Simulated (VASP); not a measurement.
# AlGaN2 (P-4m2) in VASP: notebook

The runs below take AlGaN2 through single point, with r2SCAN.

All numbers are computed with VASP 6.6.1; they aren't measurements. Logs are shortened: lines on timing, memory, paths and dates and some standing lists are left out, and cuts for length are marked.

**1. The cell of the first run**

It takes space group P-4m2 (No. 115, tetragonal). The conventional cell has a = 3.139 Å, b = 3.139 Å, c = 4.688 Å, α = 90.00°, β = 90.00°, γ = 90.00°. Al (site symmetry -4m2) has 4 N at 1.93 Å within 2.6 Å. Within 2.6 Å of Ga (site symmetry -4m2) lie 4 N at 1.99 Å. Within 2.6 Å of N (site symmetry 2mm) lie 2 Al at 1.93 Å and 2 Ga at 1.99 Å.

**2. Single point, r2SCAN**

POSCAR reads:

```
AlGaN2
1.0
    3.1385264203      0.0000000000      0.0000000000
    0.0000000000      3.1385264203      0.0000000000
    0.0000000000      0.0000000000      4.6876981322
Al Ga N
1 1 2
Direct
    0.5000000000      0.5000000000      0.5000000000
    0.0000000000      0.0000000000      0.0000000000
    0.5000000000      0.0000000000      0.7398385191
    0.0000000000      0.5000000000      0.2601614809
```

INCAR.step1 reads:

```
SYSTEM = AlGaN2
PREC = Accurate
ENCUT = 1460
ISMEAR = 0
SIGMA = 0.02
LREAL = .FALSE.
LASPH = .TRUE.
NELM = 120
NBANDS = 21
GGA = PE
ALGO = Normal
EDIFF = 1E-5
LWAVE = .TRUE.
LCHARG = .FALSE.
GGA_COMPAT = .FALSE.
```

INCAR.step2 reads:

```
SYSTEM = AlGaN2
PREC = Accurate
ENCUT = 1460
EDIFF = 1E-6
ISMEAR = 0
SIGMA = 0.02
LREAL = .FALSE.
LASPH = .TRUE.
NELM = 120
ALGO = Normal
ISIF = 2
LWAVE = .FALSE.
LCHARG = .FALSE.
METAGGA = R2SCAN
LMIXTAU = .TRUE.
NBANDS = 21
ISTART = 1
GGA_COMPAT = .FALSE.
```

KPOINTS reads:

```
regular mesh
0
G
  8 8 6
  0 0 0
```

Potentials or basis: VASP PAW PBE potentials, release 64 (Al, Ga_d, N_h).

The run is started by

```bash
$ cat potpaw_PBE.64/Al/POTCAR potpaw_PBE.64/Ga_d/POTCAR potpaw_PBE.64/N_h/POTCAR > POTCAR
$ cp INCAR.step1 INCAR
$ mpirun -np 1 vasp_std > vasp.out
$ cp INCAR.step2 INCAR
$ mpirun -np 1 vasp_std > vasp.out
```

OUTCAR:

```text
SYSTEM = AlGaN2
   PREC = Accurate
   ENCUT = 1460
   EDIFF = 1E-6
   ISMEAR = 0
   LREAL = .FALSE.
   LASPH = .TRUE.
   NELM = 120
   ISIF = 2
   METAGGA = R2SCAN
   ISTART = 1

 ion  position               nearest neighbor table
   1  0.500  0.500  0.500-   3 1.93   4 1.93   3 1.93   4 1.93
   2  0.000  0.000  0.000-   3 1.99   4 1.99   4 1.99   3 1.99
   3  0.500  0.000  0.740-   1 1.93   1 1.93   2 1.99   2 1.99
   4  0.000  0.500  0.260-   1 1.93   1 1.93   2 1.99   2 1.99

  LATTYP: Found a simple tetragonal cell.
 ALAT       =     3.1385264203
 C/A-ratio  =     1.4935984295

  Lattice vectors:

 A1 = (   3.1385264203,   0.0000000000,   0.0000000000)
 A2 = (   0.0000000000,   3.1385264203,   0.0000000000)
 A3 = (   0.0000000000,   0.0000000000,   4.6876981322)

Analysis of symmetry for initial positions (statically):
=====================================================================
 Subroutine PRICEL returns:
 Original cell was already a primitive cell.

 Routine SETGRP: Setting up the symmetry group for a
 simple tetragonal supercell.

 Subroutine GETGRP returns: Found  8 space group operations
 (whereof  8 operations were pure point group operations)
 out of a pool of 16 trial point group operations.

The static configuration has the point symmetry D_2d.

Analysis of symmetry for dynamics (positions and initial velocities):
=====================================================================
 Subroutine PRICEL returns:
 Original cell was already a primitive cell.

 Routine SETGRP: Setting up the symmetry group for a
 simple tetragonal supercell.

 Subroutine GETGRP returns: Found  8 space group operations
 (whereof  8 operations were pure point group operations)
 out of a pool of 16 trial point group operations.

The dynamic configuration has the point symmetry D_2d.

 Subroutine INISYM returns: Found  8 space group operations
 (whereof  8 operations are pure point group operations),
 and found     1 'primitive' translations

----------------------------------------------------------------------------------------

                                     Primitive cell

  volume of cell :      46.1755

  direct lattice vectors                    reciprocal lattice vectors
     3.138526420  0.000000000  0.000000000     0.318620864  0.000000000  0.000000000
     0.000000000  3.138526420  0.000000000     0.000000000  0.318620864  0.000000000
     0.000000000  0.000000000  4.687698132     0.000000000  0.000000000  0.213324316

  length of vectors
     3.138526420  3.138526420  4.687698132     0.318620864  0.318620864  0.213324316

  position of ions in fractional coordinates (direct lattice)
     0.500000000  0.500000000  0.500000000
     0.000000000  0.000000000  0.000000000
     0.500000000  0.000000000  0.739838519
     0.000000000  0.500000000  0.260161481

  ion indices of the primitive-cell ions
   primitive index   ion index
                 1           1
                 2           2
                 3           3
                 4           4

----------------------------------------------------------------------------------------

 KPOINTS: regular mesh

Automatic generation of k-mesh.
 Grid dimensions read from file:
 generate k-points for:    8    8    6

 Generating k-lattice:

  Cartesian coordinates                     Fractional coordinates (reciprocal lattice)
     0.039827608  0.000000000  0.000000000     0.125000000  0.000000000  0.000000000
     0.000000000  0.039827608  0.000000000     0.000000000  0.125000000  0.000000000
     0.000000000  0.000000000  0.035554053     0.000000000  0.000000000  0.166666667

  Length of vectors
     0.039827608  0.039827608  0.035554053

  Shift w.r.t. Gamma in fractional coordinates (k-lattice)
     0.000000000  0.000000000  0.000000000

 Subroutine IBZKPT returns following result:
 ===========================================

 Found     60 irreducible k-points:

 Following reciprocal coordinates:
            Coordinates               Weight
  0.000000  0.000000  0.000000      1.000000
  0.125000  0.000000  0.000000      4.000000
  0.250000  0.000000  0.000000      4.000000
  0.375000  0.000000  0.000000      4.000000
  0.500000  0.000000  0.000000      2.000000
  0.125000  0.125000  0.000000      4.000000
[... 16 lines left out ...]
  0.375000  0.125000  0.166667     16.000000
  0.500000  0.125000  0.166667      8.000000
 [... further k-points ...]
   k-points           NKPTS =     60   k-points in BZ     NKDIM =     60   number of bands    NBANDS=     21
   number of dos      NEDOS =    301   number of ions     NIONS =      4
   total plane-waves  NPLWV =  96000
   dimension x,y,z NGX =    40 NGY =   40 NGZ =   60
   dimension x,y,z NGXF=    80 NGYF=   80 NGZF=  120
   ions per type =               1   1   2
   NGX,Y,Z   is equivalent  to a cutoff of  21.19, 21.19, 21.28 a.u.
   NGXF,Y,Z  is equivalent  to a cutoff of  42.38, 42.38, 42.56 a.u.
 SYSTEM =  AlGaN2
   PREC   = accura    normal or accurate (medium, high low for compatibility)
   ISTART =      1    job   : 0-new  1-cont  2-samecut
   ICHARG =      0    charge: 1-file 2-atom 10-const
   ISPIN  =      1    spin polarized calculation?
   LNONCOLLINEAR =      F non collinear calculations
   LSORBIT =      F    spin-orbit coupling
   LASPH  =      T    aspherical Exc in radial PAW
   ENCUT  = 1460.0 eV 107.31 Ry   10.36 a.u.   9.78  9.78 14.60*2*pi/ulx,y,z
   NELM   =    120;   NELMIN=  2; NELMDL=  0     # of ELM steps
   EDIFF  = 0.1E-05   stopping-criterion for ELM
   LREAL  =      F    real-space projection
   EDIFFG = 0.1E-04   stopping-criterion for IOM
   NSW    =      0    number of steps for IOM
   IBRION =     -1    ionic relax: 0-MD 1-quasi-New 2-CG
   NFREE  =      0    steps in history (QN), initial steepest desc. (CG)
   ISIF   =      2    stress and relaxation
   ISYM   =      2    0-nonsym 1-usesym 2-fastsym
   POTIM  = 0.5000    time-step for ionic-motion
   TEBEG  =    0.0;   TEEND  =   0.0 temperature during run
   PSTRESS=    0.0 pullay stress
   NELECT =      26.0000    total number of electrons
   NUPDOWN=      -1.0000    fix difference up-down
   EMIN   =  10.00;   EMAX   =-10.00  energy-range for DOS
   EFERMI =   0.00;   METHOD = LEGACY
   ISMEAR =     0;   SIGMA  =   0.02  broadening in eV -4-tet -1-fermi 0-gaus
   EFERMI_NEDOS =   21; number of points for ismear=-14 and -15
   IALGO  =     38    algorithm
   IMIX   =      4    mixing-type and parameters
     AMIX     =   0.40;   BMIX     =  1.00
     AMIX_MAG =   1.60;   BMIX_MAG =  1.00
  volume/ion in A,a.u.               =      11.54        77.90
  Fermi-wavevector in a.u.,A,eV,Ry     =   1.351851  2.554628 24.864668  1.827502
  Thomas-Fermi vector in A             =   2.479239
   LORBIT       =      0    0 simple, 1 ext, 2 COOP (PROOUT), +10 PAW based schemes
   METAGGA = R2SCAN    functional components
   LHFCALC =     F    Hartree Fock is set to
   AEXX    =    0.0000 exact exchange contribution
   IVDW    =     0    specifies the selected vdW correction
   LEPSILON=     F    determine dielectric tensor
   LRPA    =     F    only Hartree local field effects (RPA)
 non-spin polarized calculation
 Gauss-broadening in eV      SIGMA  =   0.02
  energy-cutoff  :     1460.00
  volume of cell :       46.18
 maximum number of plane-waves:      5880
 NGX is ok and might be reduce to    40

 number of electron      26.0000002 magnetization

 Free energy of the ion-electron system (eV)
  ---------------------------------------------------
  ext. energy  EPLUGINS =         0.00000000
  ---------------------------------------------------
  free energy    TOTEN  =       -40.94343905 eV

  energy without entropy =      -40.94343905  energy(sigma->0) =      -40.94343905

 E-fermi :   5.3470     XC(G=0): -11.7695

 val. band max:        5.2146751052   @ k =   0.0000   0.0000   0.0000
 cond. band min:       8.0445356585   @ k =   0.0000   0.0000   0.0000
 fundamental gap:      2.8298605533
 Fermi energy:         5.3470429500

 k-point     1 :       0.0000    0.0000    0.0000
  band No.  band energies     occupation
      1     -10.7634      2.00000
      2      -9.4384      2.00000
      3      -8.2297      2.00000
      4      -8.2297      2.00000
      5      -8.1665      2.00000
      6      -8.0634      2.00000
[... 13 lines left out ...]
     20      17.6665      0.00000
     21      20.7357      0.00000

 k-point     2 :       0.1250    0.0000    0.0000
  band No.  band energies     occupation
      1     -10.6374      2.00000
      2      -9.4364      2.00000
      3      -8.2396      2.00000
      4      -8.2272      2.00000
      5      -8.1434      2.00000
      6      -8.0735      2.00000
[... 13 lines left out ...]
     20      17.4972      0.00000
     21      20.3001      0.00000

 k-point     3 :       0.2500    0.0000    0.0000
  band No.  band energies     occupation
      1     -10.3055      2.00000
      2      -9.4420      2.00000
      3      -8.2290      2.00000
      4      -8.2213      2.00000
      5      -8.0977      2.00000
      6      -8.0668      2.00000
[... 13 lines left out ...]
     20      17.2859      0.00000
     21      19.3586      0.00000

 k-point     4 :       0.3750    0.0000    0.0000
  band No.  band energies     occupation
      1      -9.9170      2.00000
      2      -9.4756      2.00000
      3      -8.2153      2.00000
      4      -8.1897      2.00000
      5      -8.1219      2.00000
      6      -7.8779      2.00000
[... 13 lines left out ...]
     20      17.6024      0.00000
     21      18.4249      0.00000

 k-point     5 :       0.5000    0.0000    0.0000
  band No.  band energies     occupation
      1      -9.7091      2.00000
      2      -9.5284      2.00000
      3      -8.2127      2.00000
      4      -8.1707      2.00000
      5      -8.1319      2.00000
      6      -7.6395      2.00000
[... 13 lines left out ...]
     20      17.7305      0.00000
     21      17.9585      0.00000

 k-point     6 :       0.1250    0.1250    0.0000
  band No.  band energies     occupation
      1     -10.5164      2.00000
      2      -9.4319      2.00000
      3      -8.2499      2.00000
      4      -8.2164      2.00000
      5      -8.1225      2.00000
      6      -8.0820      2.00000
[... 13 lines left out ...]
     20      17.5205      0.00000
     21      18.9564      0.00000

 k-point     7 :       0.2500    0.1250    0.0000
  band No.  band energies     occupation
      1     -10.2011      2.00000
      2      -9.4305      2.00000
      3      -8.2463      2.00000
      4      -8.1901      2.00000
      5      -8.1147      2.00000
      6      -8.0332      2.00000
[... 13 lines left out ...]
     20      17.5643      0.00000
     21      18.3421      0.00000
[... 291 lines left out ...]
      1      -9.7168      2.00000
      2      -9.5145      2.00000
      3      -8.2133      2.00000
      4      -8.1616      2.00000
      5      -8.1318      2.00000
      6      -7.6383      2.00000
[... 13 lines left out ...]
     20      17.1953      0.00000
     21      17.7192      0.00000

 k-point    21 :       0.1250    0.1250    0.1667
  band No.  band energies     occupation
      1     -10.4303      2.00000
      2      -9.4642      2.00000
      3      -8.2536      2.00000
      4      -8.2078      2.00000
      5      -8.1221      2.00000
      6      -8.0818      2.00000
[... 13 lines left out ...]
     20      17.5848      0.00000
     21      19.0776      0.00000

 k-point    22 :       0.2500    0.1250    0.1667
  band No.  band energies     occupation
      1     -10.1389      2.00000
      2      -9.4509      2.00000
      3      -8.2476      2.00000
      4      -8.1775      2.00000
      5      -8.1145      2.00000
      6      -8.0257      2.00000
[... 13 lines left out ...]
     20      17.5806      0.00000
     21      18.4002      0.00000

 k-point    23 :       0.3750    0.1250    0.1667
  band No.  band energies     occupation
      1      -9.8191      2.00000
      2      -9.4589      2.00000
      3      -8.2300      2.00000
      4      -8.1483      2.00000
      5      -8.1368      2.00000
      6      -7.8015      2.00000
[... 13 lines left out ...]
     20      17.6117      0.00000
     21      18.2593      0.00000

 k-point    24 :       0.5000    0.1250    0.1667
  band No.  band energies     occupation
      1      -9.6677      2.00000
      2      -9.4816      2.00000
      3      -8.2231      2.00000
      4      -8.1503      2.00000
      5      -8.1325      2.00000
      6      -7.5600      2.00000
[... 13 lines left out ...]
     20      17.7715      0.00000
     21      18.0548      0.00000

 [... further k-points ...]

------------------------ aborting loop because EDIFF is reached ----------------------------------------

  FORCE on cell =-STRESS in cart. coord.  units (eV):
  Direction    XX          YY          ZZ          XY          YZ          ZX
  --------------------------------------------------------------------------------------
  -------------------------------------------------------------------------------------
  Total       -2.1400080     -2.1400080     -4.7947664      0.0000000      0.0000000     -0.0000000
  in kB      -74.2531282    -74.2531282   -166.3668595      0.0000000      0.0000000     -0.0000000
  external PRESSURE =    -104.9577053 kB  Pullay stress =       0.0000000 kB

 VOLUME and BASIS-vectors are now :
 -----------------------------------------------------------------------------
  energy-cutoff  :     1460.00
  volume of cell :       46.18
      direct lattice vectors                 reciprocal lattice vectors
     3.138526420  0.000000000  0.000000000     0.318620864  0.000000000  0.000000000
     0.000000000  3.138526420  0.000000000     0.000000000  0.318620864  0.000000000
     0.000000000  0.000000000  4.687698132     0.000000000  0.000000000  0.213324316

 POSITION                                       TOTAL-FORCE (eV/Angst)
 -----------------------------------------------------------------------------------
      1.56926      1.56926      2.34385         0.000000     -0.000000      0.000000
      0.00000      0.00000      0.00000         0.000000     -0.000000      0.000000
      1.56926      0.00000      3.46814         0.000000     -0.000000     -0.085240
      0.00000      1.56926      1.21956        -0.000000      0.000000      0.085240
 -----------------------------------------------------------------------------------
    total drift:                               -0.000000      0.000000     -0.000000

  FREE ENERGIE OF THE ION-ELECTRON SYSTEM (eV)
  ---------------------------------------------------
  free  energy   TOTEN  =       -40.9434390536 eV

  energy  without entropy=      -40.9434390536  energy(sigma->0) =      -40.94343905
```

It took 10 min on 1 thread of Intel Xeon Platinum 8124M at 3.00GHz (Skylake/Cascade Lake), shared host; peak memory 0.53 GiB.

What came out:

| Quantity | Value |
| --- | --- |
| Free energy | -40.9434 eV |
| Pressure | -10.5 GPa |
| Largest force | 0.085 eV/Å |
| Band gap on the k mesh | 2.83 eV |

Forces on the atoms (eV/Å):
```
Al   0.000  0.000  0.000
Ga   0.000  0.000  0.000
N    0.000  0.000 -0.085
N    0.000  0.000  0.085
```

Levels at points of the mesh, in eV from the valence-band top:
```
           k point  band 9  band 10  band 11  band 12  band 13  band 14  band 15  band 16  band 17  band 18
(0.00, 0.00, 0.00)   -2.04    -2.04    -0.44     0.00     0.00     2.83     4.14     8.55    11.50    11.50
(0.50, 0.00, 0.00)   -4.55    -3.12    -3.12    -0.84    -0.46     7.22     7.56     8.83     9.04     9.96
(0.50, 0.50, 0.00)   -4.78    -2.44    -2.42    -2.42    -2.41     3.62     3.62     6.22     8.92    13.11
(0.00, 0.00, 0.50)   -2.90    -1.39    -1.39    -0.83    -0.83     5.44     5.45     8.13    10.00    11.46
(0.50, 0.00, 0.50)   -6.06    -1.13    -0.96    -0.82    -0.38     5.15     6.64     9.63     9.88    10.43
(0.50, 0.50, 0.50)   -4.29    -3.80    -3.23    -3.11    -3.11     6.23     6.23     8.73    10.42    10.42
```

Caveat: the stress differs along the axes, from -17 to -7 GPa; the PAW data sets were made with another functional, which shifts forces and pressure a little.

(Continued in part 2 of 2.)
